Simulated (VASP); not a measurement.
# S (R-3) in VASP: single point with PBEsol

Aim: the single point of S with PBEsol.

Everything below comes from runs of VASP 6.6.1. Logs are shortened: lines on timing, memory, paths and dates and some standing lists are left out, and cuts for length are marked.

## Step 1: The cell of the first run

It takes space group R-3 (No. 148, trigonal). Conventional cell: a = 10.420 Å, b = 10.420 Å, c = 4.375 Å, α = 90.00°, β = 90.00°, γ = 120.00°. S (site symmetry 1) has 2 S at 2.08 Å within 2.7 Å.

## Step 2: Single point, PBEsol

INCAR reads:

```
ALGO     = Normal         # electronic algorithm
EDIFF    = 1E-7           # SCF threshold, eV
ENCUT    = 520            # plane-wave cutoff, eV
GGA      = PS             # functional
ISIF     = 2              # what is computed and relaxed
ISMEAR   = 0              # smearing method
LASPH    = T              # aspherical terms in the spheres
LCHARG   = F              # write CHGCAR
LREAL    = F              # projectors in reciprocal space
LWAVE    = F              # write WAVECAR
NBANDS   = 27             # bands
NELM     = 60             # most SCF steps
PREC     = Accurate       # precision mode
SIGMA    = 0.02           # smearing width, eV
```

KPOINTS reads:

```
k-points
0
Gamma
  9 9 9
```

POSCAR reads:

```
S
1.0
    5.2099767716      3.0079814916      1.4584989330
   -5.2099767716      3.0079814916      1.4584989330
    0.0000000000     -6.0159629831      1.4584989330
S
6
Direct
    0.5943076225      0.3537143984      0.2432811106
    0.2432811106      0.5943076225      0.3537143984
    0.3537143984      0.2432811106      0.5943076225
    0.4056923775      0.6462856016      0.7567188894
    0.7567188894      0.4056923775      0.6462856016
    0.6462856016      0.7567188894      0.4056923775
```

Potentials or basis: VASP PAW PBE potentials, release 64 (S).

Launch:

```sh
$ cat potpaw_PBE.64/S/POTCAR > POTCAR
$ mpirun -np 1 vasp_std > vasp.out
```

OUTCAR:

```text
EDIFF = 1E-7
   ENCUT = 520
   GGA = PS
   ISIF = 2
   ISMEAR = 0
   LASPH = T
   LREAL = F
   NELM = 60
   PREC = Accurate

 ion  position               nearest neighbor table
   1  0.594  0.354  0.243-   5 2.08   6 2.08
   2  0.243  0.594  0.354-   4 2.08   6 2.08
   3  0.354  0.243  0.594-   4 2.08   5 2.08
   4  0.406  0.646  0.757-   2 2.08   3 2.08
   5  0.757  0.406  0.646-   1 2.08   3 2.08
   6  0.646  0.757  0.406-   1 2.08   2 2.08

  LATTYP: Found a trigonal (rhomboedric) cell.
 ALAT       =     6.1902366475
 COS(alpha) =    -0.4167299191

  Lattice vectors:

 A1 = (   5.2099767716,   3.0079814916,   1.4584989330)
 A2 = (  -5.2099767716,   3.0079814916,   1.4584989330)
 A3 = (   0.0000000000,  -6.0159629831,   1.4584989330)

Analysis of symmetry for initial positions (statically):
=====================================================================
 Subroutine PRICEL returns:
 Original cell was already a primitive cell.

 Routine SETGRP: Setting up the symmetry group for a
 trigonal (rhombohedral) supercell.

 Subroutine GETGRP returns: Found  6 space group operations
 (whereof  6 operations were pure point group operations)
 out of a pool of 12 trial point group operations.

The static configuration has the point symmetry S_6 .

Analysis of symmetry for dynamics (positions and initial velocities):
=====================================================================
 Subroutine PRICEL returns:
 Original cell was already a primitive cell.

 Routine SETGRP: Setting up the symmetry group for a
 trigonal (rhombohedral) supercell.

 Subroutine GETGRP returns: Found  6 space group operations
 (whereof  6 operations were pure point group operations)
 out of a pool of 12 trial point group operations.

The dynamic configuration has the point symmetry S_6 .

 Subroutine INISYM returns: Found  6 space group operations
 (whereof  6 operations are pure point group operations),
 and found     1 'primitive' translations

----------------------------------------------------------------------------------------

                                     Primitive cell

  volume of cell :     137.1413

  direct lattice vectors                    reciprocal lattice vectors
     5.209976772  3.007981492  1.458498933     0.095969718  0.055408142  0.228545476
    -5.209976772  3.007981492  1.458498933    -0.095969718  0.055408142  0.228545476
     0.000000000 -6.015962983  1.458498933     0.000000000 -0.110816285  0.228545476

  length of vectors
     6.190236647  6.190236647  6.190236647     0.253994653  0.253994653  0.253994653

  position of ions in fractional coordinates (direct lattice)
     0.594307622  0.353714398  0.243281111
     0.243281111  0.594307622  0.353714398
     0.353714398  0.243281111  0.594307622
     0.405692378  0.646285602  0.756718889
     0.756718889  0.405692378  0.646285602
     0.646285602  0.756718889  0.405692378

  ion indices of the primitive-cell ions
   primitive index   ion index
                 1           1
                 2           2
                 3           3
                 4           4
                 5           5
                 6           6

----------------------------------------------------------------------------------------

 KPOINTS: k-points

Automatic generation of k-mesh.
 Grid dimensions read from file:
 generate k-points for:    9    9    9

 Generating k-lattice:

  Cartesian coordinates                     Fractional coordinates (reciprocal lattice)
     0.010663302  0.006156460  0.025393942     0.111111111  0.000000000  0.000000000
    -0.010663302  0.006156460  0.025393942     0.000000000  0.111111111  0.000000000
     0.000000000 -0.012312921  0.025393942     0.000000000  0.000000000  0.111111111

  Length of vectors
     0.028221628  0.028221628  0.028221628

  Shift w.r.t. Gamma in fractional coordinates (k-lattice)
     0.000000000  0.000000000  0.000000000

 Subroutine IBZKPT returns following result:
 ===========================================

 Found    125 irreducible k-points:

 Following reciprocal coordinates:
            Coordinates               Weight
  0.000000  0.000000  0.000000      1.000000
  0.111111  0.000000 -0.000000      6.000000
  0.222222  0.000000  0.000000      6.000000
  0.333333  0.000000  0.000000      6.000000
  0.444444  0.000000  0.000000      6.000000
  0.111111  0.111111 -0.000000      6.000000
[... 16 lines left out ...]
  0.444444  0.222222  0.000000      6.000000
 -0.444444 -0.000000 -0.222222      6.000000
 [... further k-points ...]
   k-points           NKPTS =    125   k-points in BZ     NKDIM =    125   number of bands    NBANDS=     27
   number of dos      NEDOS =    301   number of ions     NIONS =      6
   total plane-waves  NPLWV = 110592
   dimension x,y,z NGX =    48 NGY =   48 NGZ =   48
   dimension x,y,z NGXF=    96 NGYF=   96 NGZF=   96
   ions per type =               6
   NGX,Y,Z   is equivalent  to a cutoff of  12.89, 12.89, 12.89 a.u.
   NGXF,Y,Z  is equivalent  to a cutoff of  25.78, 25.78, 25.78 a.u.
 SYSTEM =  unknown system
   PREC   = accura    normal or accurate (medium, high low for compatibility)
   ISTART =      0    job   : 0-new  1-cont  2-samecut
   ICHARG =      2    charge: 1-file 2-atom 10-const
   ISPIN  =      1    spin polarized calculation?
   LNONCOLLINEAR =      F non collinear calculations
   LSORBIT =      F    spin-orbit coupling
   LASPH  =      T    aspherical Exc in radial PAW
   ENCUT  =  520.0 eV  38.22 Ry    6.18 a.u.  11.51 11.51 11.51*2*pi/ulx,y,z
   NELM   =     60;   NELMIN=  2; NELMDL= -5     # of ELM steps
   EDIFF  = 0.1E-06   stopping-criterion for ELM
   LREAL  =      F    real-space projection
   EDIFFG = 0.1E-05   stopping-criterion for IOM
   NSW    =      0    number of steps for IOM
   IBRION =     -1    ionic relax: 0-MD 1-quasi-New 2-CG
   NFREE  =      0    steps in history (QN), initial steepest desc. (CG)
   ISIF   =      2    stress and relaxation
   ISYM   =      2    0-nonsym 1-usesym 2-fastsym
   POTIM  = 0.5000    time-step for ionic-motion
   TEBEG  =    0.0;   TEEND  =   0.0 temperature during run
   PSTRESS=    0.0 pullay stress
   NELECT =      36.0000    total number of electrons
   NUPDOWN=      -1.0000    fix difference up-down
   EMIN   =  10.00;   EMAX   =-10.00  energy-range for DOS
   EFERMI =   0.00;   METHOD = LEGACY
   ISMEAR =     0;   SIGMA  =   0.02  broadening in eV -4-tet -1-fermi 0-gaus
   EFERMI_NEDOS =   21; number of points for ismear=-14 and -15
   IALGO  =     38    algorithm
   IMIX   =      4    mixing-type and parameters
     AMIX     =   0.40;   BMIX     =  1.00
     AMIX_MAG =   1.60;   BMIX_MAG =  1.00
  volume/ion in A,a.u.               =      22.86       154.25
  Fermi-wavevector in a.u.,A,eV,Ry     =   1.048221  1.980851 14.949639  1.098767
  Thomas-Fermi vector in A             =   2.183134
   LORBIT       =      0    0 simple, 1 ext, 2 COOP (PROOUT), +10 PAW based schemes
   GGA     = PS    functional components
   LHFCALC =     F    Hartree Fock is set to
   AEXX    =    0.0000 exact exchange contribution
   IVDW    =     0    specifies the selected vdW correction
   LEPSILON=     F    determine dielectric tensor
   LRPA    =     F    only Hartree local field effects (RPA)
 non-spin polarized calculation
 Gauss-broadening in eV      SIGMA  =   0.02
  energy-cutoff  :      520.00
  volume of cell :      137.14
 maximum number of plane-waves:      3731
 NGX is ok and might be reduce to    48

 number of electron      36.0000000 magnetization

 Free energy of the ion-electron system (eV)
  ---------------------------------------------------
  ext. energy  EPLUGINS =         0.00000000
  ---------------------------------------------------
  free energy    TOTEN  =       -26.10494361 eV

  energy without entropy =      -26.10494361  energy(sigma->0) =      -26.10494361

 E-fermi :   3.1116     XC(G=0):  -9.0501

 val. band max:        2.9557701386   @ k =   0.2222  -0.2222  -0.4444
 cond. band min:       5.0363185096   @ k =  -0.3333   0.2222   0.2222
 fundamental gap:      2.0805483710
 Fermi energy:         3.1116291500

 k-point     1 :       0.0000    0.0000    0.0000
  band No.  band energies     occupation
      1     -13.7116      2.00000
      2     -11.6227      2.00000
      3     -11.6227      2.00000
      4      -8.5752      2.00000
      5      -8.5752      2.00000
      6      -5.8996      2.00000
[... 19 lines left out ...]
     26       9.8229      0.00000
     27       9.9819      0.00000

 k-point     2 :       0.1111    0.0000   -0.0000
  band No.  band energies     occupation
      1     -13.6854      2.00000
      2     -11.6490      2.00000
      3     -11.6259      2.00000
      4      -8.5758      2.00000
      5      -8.5343      2.00000
      6      -5.9191      2.00000
[... 19 lines left out ...]
     26       9.8539      0.00000
     27       9.9667      0.00000

 k-point     3 :       0.2222    0.0000    0.0000
  band No.  band energies     occupation
      1     -13.6162      2.00000
      2     -11.7170      2.00000
      3     -11.6341      2.00000
      4      -8.5765      2.00000
      5      -8.4293      2.00000
      6      -5.9814      2.00000
[... 19 lines left out ...]
     26       9.8135      0.00000
     27      10.1914      0.00000

 k-point     4 :       0.3333    0.0000    0.0000
  band No.  band energies     occupation
      1     -13.5311      2.00000
      2     -11.7980      2.00000
      3     -11.6436      2.00000
      4      -8.5764      2.00000
      5      -8.3066      2.00000
      6      -6.0732      2.00000
[... 19 lines left out ...]
     26      10.1102      0.00000
     27      10.4654      0.00000

 k-point     5 :       0.4444    0.0000    0.0000
  band No.  band energies     occupation
      1     -13.4710      2.00000
      2     -11.8540      2.00000
      3     -11.6499      2.00000
      4      -8.5758      2.00000
      5      -8.2239      2.00000
      6      -6.1439      2.00000
[... 19 lines left out ...]
     26      10.5457      0.00000
     27      10.8480      0.00000

 k-point     6 :       0.1111    0.1111   -0.0000
  band No.  band energies     occupation
      1     -13.6379      2.00000
      2     -11.6556      2.00000
      3     -11.6419      2.00000
      4      -8.5359      2.00000
      5      -8.4951      2.00000
      6      -6.0144      2.00000
[... 444 lines left out ...]
      1     -13.4424      2.00000
      2     -11.8640      2.00000
      3     -11.7068      2.00000
      4      -8.5027      2.00000
      5      -8.2718      2.00000
      6      -6.1124      2.00000
[... 19 lines left out ...]
     26      10.4083      0.00000
     27      11.1755      0.00000

 k-point    22 :      -0.3333    0.0000   -0.2222
  band No.  band energies     occupation
      1     -13.4424      2.00000
      2     -11.8613      2.00000
      3     -11.7096      2.00000
      4      -8.5162      2.00000
      5      -8.2548      2.00000
      6      -6.1174      2.00000
[... 19 lines left out ...]
     26      10.6217      0.00000
     27      10.8961      0.00000

 k-point    23 :       0.4444    0.2222    0.0000
  band No.  band energies     occupation
      1     -13.4367      2.00000
      2     -11.9405      2.00000
      3     -11.7077      2.00000
      4      -8.5442      2.00000
      5      -8.2481      2.00000
      6      -5.9788      2.00000
[... 19 lines left out ...]
     26      10.0496      0.00000
     27      10.8602      0.00000

 k-point    24 :      -0.4444   -0.0000   -0.2222
  band No.  band energies     occupation
      1     -13.4371      2.00000
      2     -11.9305      2.00000
      3     -11.7181      2.00000
      4      -8.5896      2.00000
      5      -8.1849      2.00000
      6      -6.0058      2.00000
[... 19 lines left out ...]
     26      10.1734      0.00000
     27      10.5689      0.00000

 [... further k-points ...]
[... 5 lines left out ...]
  --------------------------------------------------------------------------------------
  -------------------------------------------------------------------------------------
  Total       -0.4231691     -0.4231691     -0.1989359     -0.0000000     -0.0000000      0.0000000
  in kB       -4.9437465     -4.9437465     -2.3241030     -0.0000003     -0.0000000      0.0000000
  external PRESSURE =      -4.0705320 kB  Pullay stress =       0.0000000 kB

 VOLUME and BASIS-vectors are now :
 -----------------------------------------------------------------------------
  energy-cutoff  :      520.00
  volume of cell :      137.14
      direct lattice vectors                 reciprocal lattice vectors
     5.209976772  3.007981492  1.458498933     0.095969718  0.055408142  0.228545476
    -5.209976772  3.007981492  1.458498933    -0.095969718  0.055408142  0.228545476
     0.000000000 -6.015962983  1.458498933     0.000000000 -0.110816285  0.228545476

 POSITION                                       TOTAL-FORCE (eV/Angst)
 -----------------------------------------------------------------------------------
      1.25349      1.38806      1.73751        -0.051775     -0.060820      0.070304
     -1.82884      0.39152      1.73751         0.078559     -0.014429      0.070304
      0.57535     -1.77958      1.73751        -0.026784      0.075248      0.070304
     -1.25349     -1.38806      2.63798         0.051775      0.060820     -0.070304
      1.82884     -0.39152      2.63798        -0.078559      0.014429     -0.070304
     -0.57535      1.77958      2.63798         0.026784     -0.075248     -0.070304
 -----------------------------------------------------------------------------------
    total drift:                                0.000000     -0.000000      0.000000

  FREE ENERGIE OF THE ION-ELECTRON SYSTEM (eV)
  ---------------------------------------------------
  free  energy   TOTEN  =       -26.1049436063 eV

  energy  without entropy=      -26.1049436063  energy(sigma->0) =      -26.10494361
```

Wall time 13 min (1 thread of Oxide Virtual Turin-like, shared host); peak memory 0.46 GiB.

Results:

| Item | Value |
| --- | --- |
| Free energy | -26.1049 eV |
| Pressure | -0.4 GPa |
| Largest force | 0.106 eV/Å |
| Band gap on the k mesh | 2.08 eV (least direct gap 2.15 eV) |

Forces in eV/Å, atoms in the order of the input:
```
S   -0.052 -0.061  0.070
S    0.079 -0.014  0.070
S   -0.027  0.075  0.070
S    0.052  0.061 -0.070
S   -0.079  0.014 -0.070
S    0.027 -0.075 -0.070
```

Caveat: this functional lacks dispersion, which holds the molecules together, so the pressure and a relaxed volume are unreliable; the PAW data sets were made with another functional, which shifts forces and pressure a little. As with any semilocal functional, this PBEsol gap is likely too small.
